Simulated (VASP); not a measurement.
# FeSi (P2_13) in VASP: notebook, part 2 of 2

VASP 6.6.1. Earlier steps stand in the parts before.

### 3 Relaxation of cell and atoms, PBE

Contents of INCAR:

```
SYSTEM = FeSi
ALGO = Normal
EDIFF = 1E-7
EDIFFG = -0.04
ENCUT = 600
GGA = PE
GGA_COMPAT = .FALSE.
IBRION = 2
ISIF = 3
ISMEAR = 0
LASPH = .TRUE.
LCHARG = .FALSE.
LREAL = .FALSE.
LWAVE = .FALSE.
NELM = 120
NELMIN = 4
NSW = 60
PREC = Accurate
SIGMA = 0.1
```

Contents of KPOINTS:

```
k-points
0
G
  4 4 4
  0 0 0
```

Contents of POSCAR:

```
FeSi
1.0
    4.4022100000      0.0000000000      0.0000000000
    0.0000000000      4.4022100000      0.0000000000
    0.0000000000      0.0000000000      4.4022100000
Fe Si
4 4
Direct
    0.8630880000      0.6369120000      0.3630880000
    0.6369120000      0.3630880000      0.8630880000
    0.3630880000      0.8630880000      0.6369120000
    0.1369120000      0.1369120000      0.1369120000
    0.1586980000      0.3413020000      0.6586980000
    0.3413020000      0.6586980000      0.1586980000
    0.6586980000      0.1586980000      0.3413020000
    0.8413020000      0.8413020000      0.8413020000
```

Potentials or basis: VASP PAW PBE potentials, release 64 (Fe, Si).

On the command line:

```bash
> cat potpaw_PBE.64/Fe/POTCAR potpaw_PBE.64/Si/POTCAR > POTCAR
> mpirun -np 1 vasp_std > vasp.out
```

OUTCAR:

```text
SYSTEM = FeSi
   EDIFF = 1E-7
   EDIFFG = -0.04
   ENCUT = 600
   GGA = PE
   IBRION = 2
   ISIF = 3
   ISMEAR = 0
   LASPH = .TRUE.
   LREAL = .FALSE.
   NELM = 120
   NELMIN = 4
   NSW = 60
   PREC = Accurate

 ion  position               nearest neighbor table
   1  0.863  0.637  0.363-   5 2.25   6 2.29   7 2.29   8 2.29   7 2.47   8 2.47   6 2.47   2 2.70
                             2 2.70   3 2.70   4 2.70   3 2.70   4 2.70
   2  0.637  0.363  0.863-   6 2.25   5 2.29   7 2.29   8 2.29   5 2.47   7 2.47   8 2.47   1 2.70
                             1 2.70   3 2.70   3 2.70   4 2.70   4 2.70
   3  0.363  0.863  0.637-   7 2.25   6 2.29   5 2.29   8 2.29   6 2.47   5 2.47   8 2.47   1 2.70
                             4 2.70   2 2.70   2 2.70   1 2.70   4 2.70
   4  0.137  0.137  0.137-   8 2.25   6 2.29   7 2.29   5 2.29   6 2.47   5 2.47   7 2.47   2 2.70
                             3 2.70   1 2.70   3 2.70   1 2.70   2 2.70
   5  0.159  0.341  0.659-   1 2.25   2 2.29   3 2.29   4 2.29   3 2.47   4 2.47   2 2.47   8 2.73
                             8 2.73   6 2.73   6 2.73   7 2.73   7 2.73
   6  0.341  0.659  0.159-   2 2.25   1 2.29   3 2.29   4 2.29   1 2.47   3 2.47   4 2.47   7 2.73
                             7 2.73   5 2.73   8 2.73   5 2.73   8 2.73
   7  0.659  0.159  0.341-   3 2.25   2 2.29   1 2.29   4 2.29   2 2.47   1 2.47   4 2.47   6 2.73
                             6 2.73   5 2.73   8 2.73   8 2.73   5 2.73
   8  0.841  0.841  0.841-   4 2.25   2 2.29   3 2.29   1 2.29   2 2.47   1 2.47   3 2.47   5 2.73
                             5 2.73   7 2.73   7 2.73   6 2.73   6 2.73

  LATTYP: Found a simple cubic cell.
 ALAT       =     4.4022100000

  Lattice vectors:

 A1 = (   4.4022100000,   0.0000000000,   0.0000000000)
 A2 = (   0.0000000000,   4.4022100000,   0.0000000000)
 A3 = (   0.0000000000,   0.0000000000,   4.4022100000)

Analysis of symmetry for initial positions (statically):
=====================================================================
 Subroutine PRICEL returns:
 Original cell was already a primitive cell.

 Routine SETGRP: Setting up the symmetry group for a
 simple cubic supercell.

 Subroutine GETGRP returns: Found 12 space group operations
 (whereof  3 operations were pure point group operations)
 out of a pool of 48 trial point group operations.

The static configuration has the point symmetry C_3 .
 The point group associated with its full space group is T   .

Analysis of symmetry for dynamics (positions and initial velocities):
=====================================================================
 Subroutine PRICEL returns:
 Original cell was already a primitive cell.

 Routine SETGRP: Setting up the symmetry group for a
 simple cubic supercell.

[... 119 lines left out ...]
   EFERMI_NEDOS =   21; number of points for ismear=-14 and -15
   IALGO  =     38    algorithm
   IMIX   =      4    mixing-type and parameters
     AMIX     =   0.40;   BMIX     =  1.00
     AMIX_MAG =   1.60;   BMIX_MAG =  1.00
  volume/ion in A,a.u.               =      10.66        71.96
  Fermi-wavevector in a.u.,A,eV,Ry     =   1.351506  2.553975 24.851955  1.826567
  Thomas-Fermi vector in A             =   2.478922
   LORBIT       =      0    0 simple, 1 ext, 2 COOP (PROOUT), +10 PAW based schemes
   GGA     = PE    functional components
   LHFCALC =     F    Hartree Fock is set to
   AEXX    =    0.0000 exact exchange contribution
   IVDW    =     0    specifies the selected vdW correction
   LEPSILON=     F    determine dielectric tensor
   LRPA    =     F    only Hartree local field effects (RPA)
 conjugate gradient relaxation of ions
 non-spin polarized calculation
 Gauss-broadening in eV      SIGMA  =   0.10
  energy-cutoff  :      600.00
  volume of cell :       85.31
 maximum number of plane-waves:      2897
   NGX = 17   NGY = 17   NGZ = 17

--------------------------------------- Ionic step        1  -------------------------------------------

 number of electron      48.0000003 magnetization

 Free energy of the ion-electron system (eV)
  ---------------------------------------------------
  ext. energy  EPLUGINS =         0.00000000
  ---------------------------------------------------
  free energy    TOTEN  =       -58.72706212 eV

  energy without entropy =      -58.71016675  energy(sigma->0) =      -58.71861443

 E-fermi :  10.2117     XC(G=0): -12.9548

 val. band max:       10.1252366723   @ k =   0.5000   0.0000   0.0000
 cond. band min:      10.2975647478   @ k =   0.2500   0.2500   0.0000
 fundamental gap:      0.1723280755
 Fermi energy:        10.2116713634

 k-point     1 :       0.0000    0.0000    0.0000
  band No.  band energies     occupation
      1      -3.3611      2.00000
      2       2.1002      2.00000
      3       2.1002      2.00000
      4       2.1002      2.00000
      5       4.9520      2.00000
      6       4.9520      2.00000
[... 508 lines left out ...]
--------------------------------------- Ionic step        5  -------------------------------------------

 number of electron      48.0000024 magnetization

 Free energy of the ion-electron system (eV)
  ---------------------------------------------------
  ext. energy  EPLUGINS =         0.00000000
  ---------------------------------------------------
  free energy    TOTEN  =       -58.78814501 eV

  energy without entropy =      -58.76967385  energy(sigma->0) =      -58.77890943

 E-fermi :   9.8142     XC(G=0): -12.8035

 val. band max:        9.7304581499   @ k =   0.5000   0.0000   0.0000
 cond. band min:       9.8965473764   @ k =   0.2500   0.2500   0.0000
 fundamental gap:      0.1660892265
 Fermi energy:         9.8142432892

 k-point     1 :       0.0000    0.0000    0.0000
  band No.  band energies     occupation
      1      -3.5171      2.00000
      2       1.8406      2.00000
      3       1.8406      2.00000
      4       1.8406      2.00000
      5       4.6790      2.00000
      6       4.6790      2.00000
[... 376 lines left out ...]
  FREE ENERGIE OF THE ION-ELECTRON SYSTEM (eV)
  ---------------------------------------------------
  free  energy   TOTEN  =       -58.7881450088 eV

  energy  without entropy=      -58.7696738454  energy(sigma->0) =      -58.77890943

 reached required accuracy - stopping structural energy minimisation
```

Run time: 2.7 min. Hardware: 1 thread of Intel Xeon (Emerald Rapids), shared host; peak memory 0.22 GiB.

Results:

```yaml
Free_energy: -58.7881 eV
Relaxed_volume: 10.99 Å³/atom
Relaxed_cell: a = 4.447 Å, b = 4.447 Å, c = 4.447 Å, α = 90.00°, β = 90.00°, γ = 90.00°
Space_group_after_relaxing_to_0.1_Å: P2_13 (No. 198)
Energy_gained_by_relaxing: 7.6 meV/atom
Ionic_steps: 5
Pressure_after_relaxing: 0.1 GPa
Largest_force_after_relaxing: 0.029 eV/Å
Band_gap_on_the_k_mesh: 0.17 eV (least direct gap 0.20 eV)
```

Forces in eV/Å, atoms in the order of the input:
```
Fe   0.017 -0.017  0.017
Fe  -0.017  0.017  0.017
Fe   0.017  0.017 -0.017
Fe  -0.017 -0.017 -0.017
Si   0.010 -0.010  0.010
Si  -0.010  0.010  0.010
Si   0.010  0.010 -0.010
Si  -0.010 -0.010 -0.010
```

The path:
| step | energy change (eV) | largest force (eV/Å) | pressure (GPa) | volume (Å³) |
| --- | --- | --- | --- | --- |
| 1 | 0.0000 | 0.0904 | 7.59 | 85.31 |
| 2 | 0.0495 | 0.2249 | -8.87 | 91.70 |
| 3 | -0.0605 | 0.0531 | -0.03 | 87.96 |
| 4 | -0.0605 | 0.0504 | 0.11 | 87.90 |
| 5 | -0.0611 | 0.0291 | 0.10 | 87.94 |

Final structure:
```
CELL_PARAMETERS angstrom
4.44690 0.00000 0.00000
0.00000 4.44690 0.00000
0.00000 0.00000 4.44690
ATOMIC_POSITIONS crystal
Fe 0.86313 0.63687 0.36313
Fe 0.63687 0.36313 0.86313
Fe 0.36313 0.86313 0.63687
Fe 0.13687 0.13687 0.13687
Si 0.15888 0.34112 0.65888
Si 0.34112 0.65888 0.15888
Si 0.65888 0.15888 0.34112
Si 0.84112 0.84112 0.84112
```

Levels at points of the mesh, in eV from the valence-band top:
| k point | band 20 | band 21 | band 22 | band 23 | band 24 | band 25 | band 26 | band 27 | band 28 | band 29 |
| --- | --- | --- | --- | --- | --- | --- | --- | --- | --- | --- |
| (0.00, 0.00, 0.00) | -0.28 | -0.28 | -0.28 | -0.04 | -0.04 | 0.67 | 0.67 | 0.67 | 3.04 | 3.04 |
| (0.50, 0.00, 0.00) | -1.23 | -0.37 | -0.37 | 0.00 | 0.00 | 0.20 | 0.20 | 1.73 | 1.73 | 2.23 |
| (0.50, 0.50, 0.00) | -1.25 | -1.00 | -1.00 | -0.35 | -0.35 | 0.64 | 0.64 | 1.30 | 1.30 | 2.71 |
| (0.50, 0.50, 0.50) | -0.72 | -0.66 | -0.66 | -0.66 | -0.66 | 0.50 | 0.50 | 0.50 | 0.50 | 5.65 |
